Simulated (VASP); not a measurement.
# Cu3B (P-6m2) in VASP: a series of runs

Runs on Cu3B. Level: PBE. Tasks: single point, relaxation of cell and atoms.

Everything below comes from runs of VASP 6.6.1. Logs are shortened: lines on timing, memory, paths and dates and some standing lists are left out, and cuts for length are marked.

### 1 The cell of the first run

The structure is hexagonal, space group P-6m2 (No. 187). The conventional cell has a = 2.707 Å, b = 2.707 Å, c = 7.349 Å, α = 90.00°, β = 90.00°, γ = 120.00°. Within 3.9 Å of Cu (site symmetry -6m2) lie 18 Cu at 2.71 to 3.83 Å and 2 B at 3.67 Å. Cu (site symmetry 3m) has 3 B at 2.14 Å and 9 Cu at 2.71 Å within 2.8 Å. B (site symmetry -6m2) has 6 Cu at 2.14 Å and 6 B at 2.71 Å within 2.8 Å.

### 2 Single point, PBE (11.66 Å³/atom)

File INCAR:

```
SYSTEM = Cu3B
PREC = Accurate ; ENCUT = 820
EDIFF = 1E-6 ; ISMEAR = 0
SIGMA = 0.1 ; LREAL = .FALSE.
LASPH = .TRUE. ; NELM = 120
ALGO = Normal ; ISIF = 2
LWAVE = .FALSE. ; LCHARG = .FALSE.
GGA = PE ; NBANDS = 38
GGA_COMPAT = .FALSE.
```

File KPOINTS:

```
Automatic mesh
0
G
  18 18 6
  0 0 0
```

File POSCAR:

```
Cu3B
1.0
    2.7069824585      0.0000000000      0.0000000000
   -1.3534912293      2.3443155767      0.0000000000
    0.0000000000      0.0000000000      7.3489574722
Cu B
3 1
Direct
    0.6666666667      0.3333333333      0.5000000000
    0.3333333333      0.6666666667      0.1991670289
    0.3333333333      0.6666666667      0.8008329711
    0.6666666667      0.3333333333      0.0000000000
```

Potentials or basis: VASP PAW PBE potentials, release 64 (Cu_sv_GW, B).

Command:

```bash
$ cat potpaw_PBE.64/Cu_sv_GW/POTCAR potpaw_PBE.64/B/POTCAR > POTCAR
$ mpirun -np 1 vasp_std > vasp.out
```

OUTCAR:

```text
SYSTEM = Cu3B
   PREC = Accurate
   ENCUT = 820
   EDIFF = 1E-6
   ISMEAR = 0
   LREAL = .FALSE.
   LASPH = .TRUE.
   NELM = 120
   ISIF = 2
   GGA = PE

 ion  position               nearest neighbor table
   1  0.667  0.333  0.500-
   2  0.333  0.667  0.199-   4 2.14   4 2.14   4 2.14
   3  0.333  0.667  0.801-   4 2.14   4 2.14   4 2.14
   4  0.667  0.333  0.000-   2 2.14   3 2.14   2 2.14   3 2.14   2 2.14   3 2.14

  LATTYP: Found a hexagonal cell.
 ALAT       =     2.7069824585
 C/A-ratio  =     2.7148153285

  Lattice vectors:

 A1 = (   2.7069824585,   0.0000000000,   0.0000000000)
 A2 = (  -1.3534912293,   2.3443155767,   0.0000000000)
 A3 = (   0.0000000000,   0.0000000000,   7.3489574722)

Analysis of symmetry for initial positions (statically):
=====================================================================
 Subroutine PRICEL returns:
 Original cell was already a primitive cell.

 Routine SETGRP: Setting up the symmetry group for a
 hexagonal supercell.

 Subroutine GETGRP returns: Found 12 space group operations
 (whereof 12 operations were pure point group operations)
 out of a pool of 24 trial point group operations.

The static configuration has the point symmetry D_3h.

Analysis of symmetry for dynamics (positions and initial velocities):
=====================================================================
 Subroutine PRICEL returns:
 Original cell was already a primitive cell.

 Routine SETGRP: Setting up the symmetry group for a
 hexagonal supercell.

 Subroutine GETGRP returns: Found 12 space group operations
 (whereof 12 operations were pure point group operations)
 out of a pool of 24 trial point group operations.

The dynamic configuration has the point symmetry D_3h.

 Subroutine INISYM returns: Found 12 space group operations
 (whereof 12 operations are pure point group operations),
 and found     1 'primitive' translations

----------------------------------------------------------------------------------------

                                     Primitive cell

  volume of cell :      46.6366

  direct lattice vectors                    reciprocal lattice vectors
     2.706982459  0.000000000  0.000000000     0.369415028  0.213281866  0.000000000
    -1.353491229  2.344315577  0.000000000     0.000000000  0.426563731  0.000000000
     0.000000000  0.000000000  7.348957472     0.000000000  0.000000000  0.136073723

  length of vectors
     2.706982459  2.706982459  7.348957472     0.426563731  0.426563731  0.136073723

  position of ions in fractional coordinates (direct lattice)
     0.666666667  0.333333333  0.500000000
     0.333333333  0.666666667  0.199167029
     0.333333333  0.666666667  0.800832971
     0.666666667  0.333333333  0.000000000

  ion indices of the primitive-cell ions
   primitive index   ion index
                 1           1
                 2           2
                 3           3
                 4           4

----------------------------------------------------------------------------------------

 KPOINTS: Automatic mesh

Automatic generation of k-mesh.
 Grid dimensions read from file:
 generate k-points for:   18   18    6

 Generating k-lattice:

  Cartesian coordinates                     Fractional coordinates (reciprocal lattice)
     0.020523057  0.011848993  0.000000000     0.055555556 -0.000000000  0.000000000
     0.000000000  0.023697985  0.000000000     0.000000000  0.055555556  0.000000000
     0.000000000  0.000000000  0.022678954     0.000000000  0.000000000  0.166666667

  Length of vectors
     0.023697985  0.023697985  0.022678954

  Shift w.r.t. Gamma in fractional coordinates (k-lattice)
     0.000000000  0.000000000  0.000000000

 Subroutine IBZKPT returns following result:
 ===========================================

 Found    148 irreducible k-points:

 Following reciprocal coordinates:
            Coordinates               Weight
  0.000000  0.000000  0.000000      1.000000
  0.055556 -0.000000  0.000000      6.000000
  0.111111 -0.000000  0.000000      6.000000
  0.166667  0.000000  0.000000      6.000000
  0.222222 -0.000000  0.000000      6.000000
  0.277778 -0.000000  0.000000      6.000000
[... 16 lines left out ...]
  0.333333  0.111111  0.000000     12.000000
  0.388889  0.111111  0.000000     12.000000
 [... further k-points ...]
   k-points           NKPTS =    148   k-points in BZ     NKDIM =    148   number of bands    NBANDS=     38
   number of dos      NEDOS =    301   number of ions     NIONS =      4
   total plane-waves  NPLWV =  54880
   dimension x,y,z NGX =    28 NGY =   28 NGZ =   70
   dimension x,y,z NGXF=    56 NGYF=   56 NGZF=  140
   ions per type =               3   1
   NGX,Y,Z   is equivalent  to a cutoff of  17.20, 17.20, 15.84 a.u.
   NGXF,Y,Z  is equivalent  to a cutoff of  34.39, 34.39, 31.67 a.u.
 SYSTEM =  Cu3B
   PREC   = accura    normal or accurate (medium, high low for compatibility)
   ISTART =      0    job   : 0-new  1-cont  2-samecut
   ICHARG =      2    charge: 1-file 2-atom 10-const
   ISPIN  =      1    spin polarized calculation?
   LNONCOLLINEAR =      F non collinear calculations
   LSORBIT =      F    spin-orbit coupling
   LASPH  =      T    aspherical Exc in radial PAW
   ENCUT  =  820.0 eV  60.27 Ry    7.76 a.u.   6.32  6.32 17.16*2*pi/ulx,y,z
   NELM   =    120;   NELMIN=  2; NELMDL= -5     # of ELM steps
   EDIFF  = 0.1E-05   stopping-criterion for ELM
   LREAL  =      F    real-space projection
   EDIFFG = 0.1E-04   stopping-criterion for IOM
   NSW    =      0    number of steps for IOM
   IBRION =     -1    ionic relax: 0-MD 1-quasi-New 2-CG
   NFREE  =      0    steps in history (QN), initial steepest desc. (CG)
   ISIF   =      2    stress and relaxation
   ISYM   =      2    0-nonsym 1-usesym 2-fastsym
   POTIM  = 0.5000    time-step for ionic-motion
   TEBEG  =    0.0;   TEEND  =   0.0 temperature during run
   PSTRESS=    0.0 pullay stress
   NELECT =      60.0000    total number of electrons
   NUPDOWN=      -1.0000    fix difference up-down
   EMIN   =  10.00;   EMAX   =-10.00  energy-range for DOS
   EFERMI =   0.00;   METHOD = LEGACY
   ISMEAR =     0;   SIGMA  =   0.10  broadening in eV -4-tet -1-fermi 0-gaus
   EFERMI_NEDOS =   21; number of points for ismear=-14 and -15
   IALGO  =     38    algorithm
   IMIX   =      4    mixing-type and parameters
     AMIX     =   0.40;   BMIX     =  1.00
     AMIX_MAG =   1.60;   BMIX_MAG =  1.00
  volume/ion in A,a.u.               =      11.66        78.68
  Fermi-wavevector in a.u.,A,eV,Ry     =   1.780531  3.364715 43.134415  3.170290
  Thomas-Fermi vector in A             =   2.845304
   LORBIT       =      0    0 simple, 1 ext, 2 COOP (PROOUT), +10 PAW based schemes
   GGA     = PE    functional components
   LHFCALC =     F    Hartree Fock is set to
   AEXX    =    0.0000 exact exchange contribution
   IVDW    =     0    specifies the selected vdW correction
   LEPSILON=     F    determine dielectric tensor
   LRPA    =     F    only Hartree local field effects (RPA)
 non-spin polarized calculation
 Gauss-broadening in eV      SIGMA  =   0.10
  energy-cutoff  :      820.00
  volume of cell :       46.64
 maximum number of plane-waves:      2512
 NGX is ok and might be reduce to    28

 number of electron      59.9999984 magnetization

 Free energy of the ion-electron system (eV)
  ---------------------------------------------------
  ext. energy  EPLUGINS =         0.00000000
  ---------------------------------------------------
  free energy    TOTEN  =       -16.76635230 eV

  energy without entropy =      -16.76170447  energy(sigma->0) =      -16.76402838

 E-fermi :   6.7055     XC(G=0): -12.6066

 val. band max:        6.7022798065   @ k =   0.1111   0.1111   0.3333
 cond. band min:       6.7144253616   @ k =   0.2222   0.2222   0.3333
 fundamental gap:      0.0121455552
 Fermi energy:         6.7054757129

 k-point     1 :       0.0000    0.0000    0.0000
  band No.  band energies     occupation
      1    -106.6461      2.00000
      2    -106.6459      2.00000
      3    -105.5474      2.00000
      4     -64.0696      2.00000
      5     -64.0641      2.00000
      6     -63.9536      2.00000
[... 30 lines left out ...]
     37      23.8212      0.00000
     38      23.8644      0.00000

 k-point     2 :       0.0556   -0.0000    0.0000
  band No.  band energies     occupation
      1    -106.6460      2.00000
      2    -106.6458      2.00000
      3    -105.5473      2.00000
      4     -64.0697      2.00000
      5     -64.0639      2.00000
      6     -63.9548      2.00000
[... 30 lines left out ...]
     37      23.2960      0.00000
     38      23.9203      0.00000

 k-point     3 :       0.1111   -0.0000    0.0000
  band No.  band energies     occupation
      1    -106.6456      2.00000
      2    -106.6455      2.00000
      3    -105.5469      2.00000
      4     -64.0692      2.00000
      5     -64.0634      2.00000
      6     -63.9584      2.00000
[... 30 lines left out ...]
     37      22.8401      0.00000
     38      23.4044      0.00000

 k-point     4 :       0.1667    0.0000    0.0000
  band No.  band energies     occupation
      1    -106.6451      2.00000
      2    -106.6448      2.00000
      3    -105.5464      2.00000
      4     -64.0685      2.00000
      5     -64.0628      2.00000
      6     -63.9639      2.00000
[... 30 lines left out ...]
     37      21.4939      0.00000
     38      21.6848      0.00000
[... 703 lines left out ...]
      4     -64.0658      2.00000
      5     -64.0601      2.00000
      6     -63.9842      2.00000
[... 30 lines left out ...]
     37      17.9224      0.00000
     38      18.1277      0.00000

 k-point    23 :       0.3333    0.1111    0.0000
  band No.  band energies     occupation
      1    -106.6426      2.00000
      2    -106.6423      2.00000
      3    -105.5438      2.00000
      4     -64.0652      2.00000
      5     -64.0596      2.00000
      6     -63.9889      2.00000
[... 30 lines left out ...]
     37      17.5029      0.00000
     38      17.7157      0.00000

 k-point    24 :       0.3889    0.1111    0.0000
  band No.  band energies     occupation
      1    -106.6423      2.00000
      2    -106.6420      2.00000
      3    -105.5435      2.00000
      4     -64.0649      2.00000
      5     -64.0592      2.00000
      6     -63.9920      2.00000
[... 30 lines left out ...]
     37      17.2312      0.00000
     38      17.5226      0.00000

 [... further k-points ...]

------------------------ aborting loop because EDIFF is reached ----------------------------------------

  FORCE on cell =-STRESS in cart. coord.  units (eV):
  Direction    XX          YY          ZZ          XY          YZ          ZX
  --------------------------------------------------------------------------------------
  -------------------------------------------------------------------------------------
  Total       -3.4478969     -3.4478969     -3.4326865      0.0000000      0.0000000      0.0000000
  in kB     -118.4506937   -118.4506937   -117.9281489      0.0000000      0.0000000      0.0000000
  external PRESSURE =    -118.2765121 kB  Pullay stress =       0.0000000 kB

 VOLUME and BASIS-vectors are now :
 -----------------------------------------------------------------------------
  energy-cutoff  :      820.00
  volume of cell :       46.64
      direct lattice vectors                 reciprocal lattice vectors
     2.706982459  0.000000000  0.000000000     0.369415028  0.213281866  0.000000000
    -1.353491229  2.344315577  0.000000000     0.000000000  0.426563731  0.000000000
     0.000000000  0.000000000  7.348957472     0.000000000  0.000000000  0.136073723

 POSITION                                       TOTAL-FORCE (eV/Angst)
 -----------------------------------------------------------------------------------
      1.35349      0.78144      3.67448         0.000000     -0.000000      0.000000
     -0.00000      1.56288      1.46367         0.000000      0.000000      0.002480
     -0.00000      1.56288      5.88529        -0.000000      0.000000     -0.002480
      1.35349      0.78144      0.00000        -0.000000     -0.000000      0.000000
 -----------------------------------------------------------------------------------
    total drift:                                0.000000     -0.000000     -0.000000

  FREE ENERGIE OF THE ION-ELECTRON SYSTEM (eV)
  ---------------------------------------------------
  free  energy   TOTEN  =       -16.7663523025 eV

  energy  without entropy=      -16.7617044661  energy(sigma->0) =      -16.76402838
```

Wall time 14 min (1 thread of Intel Xeon Platinum 8375C at 2.90GHz (Ice Lake), shared host); peak memory 0.57 GiB.

Results:

```yaml
Free_energy: -16.7664 eV
Pressure: -11.8 GPa
Band_gap_on_the_k_mesh: zero (bands 30 and 31 overlap by 2.35 eV)
```

Forces on the atoms (eV/Å):
```
Cu   0.000  0.000  0.000
Cu   0.000  0.000  0.002
Cu   0.000  0.000 -0.002
B    0.000  0.000  0.000
```

Caveat: the cell stands under tension.

### 3 Single point, PBE

This run uses another cell than the first one, of 10.58 Å³/atom.

File INCAR:

```
ALGO = Normal
EDIFF = 1E-6
ENCUT = 820
GGA = PE
GGA_COMPAT = F
ISIF = 2
ISMEAR = 0
LASPH = T
LCHARG = F
LREAL = F
LWAVE = F
NBANDS = 38
NELM = 120
PREC = Accurate
SIGMA = 0.2
```

File KPOINTS:

```
k-points
0
Gamma
  9 9 3
```

File POSCAR:

```
Cu3B
1.0
    2.5853376917      0.0000000000      0.0000000000
   -1.2926688458      2.2389681184      0.0000000000
    0.0000000000      0.0000000000      7.3117846128
Cu B
3 1
Direct
    0.6666666667      0.3333333333      0.5000000000
    0.3333333333      0.6666666667      0.2076384684
    0.3333333333      0.6666666667      0.7923615316
    0.6666666667      0.3333333333      0.0000000000
```

Potentials or basis: VASP PAW PBE potentials, release 64 (Cu_sv_GW, B).

Command:

```bash
$ cat potpaw_PBE.64/Cu_sv_GW/POTCAR potpaw_PBE.64/B/POTCAR > POTCAR
$ mpirun -np 1 vasp_std > vasp.out
```

Run time: 1.8 min. Hardware: 1 thread of Intel Xeon Platinum 8259CL at 2.50GHz (Skylake/Cascade Lake), shared host; peak memory 0.23 GiB.

Results (log left out):

```
Free energy            : -16.9196 eV
Pressure               : -1.5 GPa
Largest force          : 0.021 eV/Å
Band gap on the k mesh : zero (bands 30 and 31 overlap by 2.25 eV)
```

Forces in eV/Å, atoms in the order of the input:
```
Cu   0.000  0.000  0.000
Cu   0.000  0.000 -0.021
Cu   0.000  0.000  0.021
B    0.000  0.000  0.000
```

Stress tensor (GPa, compression positive):
```
-1.36  0.00  0.00
 0.00 -1.36  0.00
 0.00  0.00 -1.73
```

Levels at points of the mesh, in eV from the Fermi level:
```tsv
k point	band 27	band 28	band 29	band 30	band 31	band 32	band 33	band 34
(0.00, 0.00, 0.00)	-2.68	-2.68	-1.96	-1.96	-1.07	4.45	7.22	7.22
```

### 4 Relaxation of cell and atoms, PBE

This run uses another cell than the first one, of 9.83 Å³/atom.

File INCAR:

```
SYSTEM = Cu3B
PREC = Accurate
ENCUT = 600
EDIFF = 1E-7
ISMEAR = 0
SIGMA = 0.2
LREAL = .FALSE.
LASPH = .TRUE.
NELM = 120
ALGO = Normal
ISIF = 3
LWAVE = .FALSE.
LCHARG = .FALSE.
GGA = PE
IBRION = 2
NSW = 36
EDIFFG = -0.08
GGA_COMPAT = .FALSE.
NELMIN = 4
```

File KPOINTS:

```
regular mesh
0
G
  9 9 3
  0 0 0
```

File POSCAR:

```
Cu3B
1.0
    2.4462265200      0.0000000000      0.0000000000
   -1.2231132600      2.1184943100      0.0000000000
    0.0000000000      0.0000000000      7.5905875100
Cu B
3 1
Direct
    0.6666666700      0.3333333300      0.5000000000
    0.3333333300      0.6666666700      0.2419234500
    0.3333333300      0.6666666700      0.7580765500
    0.6666666700      0.3333333300      0.0000000000
```

Potentials or basis: VASP PAW PBE potentials, release 64 (Cu, B).

Command:

```bash
$ cat potpaw_PBE.64/Cu/POTCAR potpaw_PBE.64/B/POTCAR > POTCAR
$ mpirun -np 1 vasp_std > vasp.out
```

It took 2.5 min on 1 thread of Intel Xeon 8481C, shared host; peak memory 0.18 GiB.

It converged, with:

| Item | Value |
| --- | --- |
| Free energy | -16.6765 eV |
| Relaxed volume | 10.63 Å³/atom |
| Relaxed cell | a = 2.583 Å, b = 2.583 Å, c = 7.359 Å, α = 90.00°, β = 90.00°, γ = 120.00° |
| Space group after relaxing (to 0.1 Å) | P-6m2 (No. 187) |
| Energy gained by relaxing | 179.0 meV/atom |
| Ionic steps | 7 |
| Pressure after relaxing | -0.1 GPa |
| Largest force after relaxing | 0.014 eV/Å |
| Band gap on the k mesh | zero (bands 18 and 19 overlap by 2.29 eV) |

Forces on the atoms (eV/Å):
```
Cu   0.000  0.000  0.000
Cu   0.000  0.000  0.014
Cu   0.000  0.000 -0.014
B    0.000  0.000  0.000
```

Stress tensor (GPa, compression positive):
```
 0.16  0.00  0.00
 0.00  0.16  0.00
 0.00  0.00 -0.62
```

The path:
```csv
step,energy change (eV),largest force (eV/Å),pressure (GPa),volume (Å³)
1,0.0000,2.2015,14.22,39.34
2,-0.4139,1.1325,-8.75,44.51
3,-0.4142,1.1624,-8.11,44.27
4,-0.6654,0.5707,-2.63,42.72
5,-0.7097,0.0215,2.32,41.79
6,-0.7100,0.0643,1.96,41.86
7,-0.7159,0.0136,-0.10,42.52
```

Final structure:
```yaml
crystal:
  lattice:
    - [2.58310, 0.00000, 0.00000]
    - [-1.29155, 2.23703, 0.00000]
    - [0.00000, 0.00000, 7.35868]
  atoms:
    - { symbol: Cu, position: [0.66667, 0.33333, 0.50000] }
    - { symbol: Cu, position: [0.33333, 0.66667, 0.20732] }
    - { symbol: Cu, position: [0.33333, 0.66667, 0.79268] }
    - { symbol: B, position: [0.66667, 0.33333, 0.00000] }
```

Levels at points of the mesh, in eV from the Fermi level:
```csv
k point,band 16,band 17,band 18,band 19,band 20,band 21
"(0.00, 0.00, 0.00)",-2.71,-1.99,-1.99,-1.09,4.32,7.25
```

### 5 Summary

| task | potentials or basis | cell | k mesh | cutoff (eV) | smearing | gap on the mesh (eV) | pressure (GPa) | largest force (eV/Å) |
| --- | --- | --- | --- | --- | --- | --- | --- | --- |
| single point | VASP PAW PBE potentials, release 64 (Cu_sv_GW, B) | a = 2.707, b = 2.707, c = 7.349 Å, angles 90.0, 90.0, 120.0°, 4 atoms, atomic positions A | 18 × 18 × 6 | 820 | gaussian 0.1 eV | none | -11.8 | - |
| single point | VASP PAW PBE potentials, release 64 (Cu_sv_GW, B) | a = 2.585, b = 2.585, c = 7.312 Å, angles 90.0, 90.0, 120.0°, 4 atoms, atomic positions B | 9 × 9 × 3 | 820 | gaussian 0.2 eV | none | -1.5 | 0.02 |
| relaxation of cell and atoms | VASP PAW PBE potentials, release 64 (Cu, B) | relaxed from a = 2.446, b = 2.446, c = 7.591 Å, angles 90.0, 90.0, 120.0°, 4 atoms, atomic positions C | 9 × 9 × 3 | 600 | gaussian 0.2 eV | none | -0.1 | 0.01 |

Alike in all rows: level PBE; no spin polarisation.

Caveats: the cell stands under tension (at least some runs).

Total energies depend on the potentials used, so only differences within one code and one set of settings carry meaning.

The gap in the log of VASP goes by the Fermi energy; the results here count the filled bands.